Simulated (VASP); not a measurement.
Here is a VASP 6.6.1 calculation.

Contents of INCAR:

```
PREC = Accurate
ENCUT = 520
EDIFF = 1E-6
ISMEAR = 0
SIGMA = 0.15
LREAL = F
LASPH = T
NELM = 80
ALGO = Normal
ISIF = 2
LWAVE = F
LCHARG = F
GGA = PE
NBANDS = 26
```

KPOINTS

```
regular mesh
0
Gamma
  24 24 8
```

File POSCAR:

```
CaBC
1.0
    2.7873262516      0.0000000000      0.0000000000
   -1.3936631258      2.4138953425      0.0000000000
    0.0000000000      0.0000000000      9.2523209421
Ca B C
2 2 2
Direct
    0.0000000000      0.0000000000      0.0000000000
    0.0000000000      0.0000000000      0.5000000000
    0.6666666667      0.3333333333      0.2500000000
    0.3333333333      0.6666666667      0.7500000000
    0.6666666667      0.3333333333      0.7500000000
    0.3333333333      0.6666666667      0.2500000000
```

Potentials or basis: VASP PAW PBE potentials, release 64 (Ca_sv, B, C).

Command:

```console
$ cat potpaw_PBE.64/Ca_sv/POTCAR potpaw_PBE.64/B/POTCAR potpaw_PBE.64/C/POTCAR > POTCAR
$ mpirun -np 1 vasp_std > vasp.out
```

**Question.** What does it give for the band gap on the k mesh?

**Answer.** Zero (bands 17 and 18 overlap by 2.48 eV).

**Question.** Estimate the pressure.

**Answer.** 9.3 GPa.

Stress tensor (GPa, compression positive):
```
 24.81   0.00   0.00
  0.00  24.81   0.00
  0.00   0.00 -21.69
```

Caveat: the stress differs along the axes, from -22 to 25 GPa.

The PBE single point behind this (6 atoms in its input) needed 5 min of wall time on one MPI rank of Intel Xeon 6975P-C (Granite Rapids). The host was shared with other jobs.
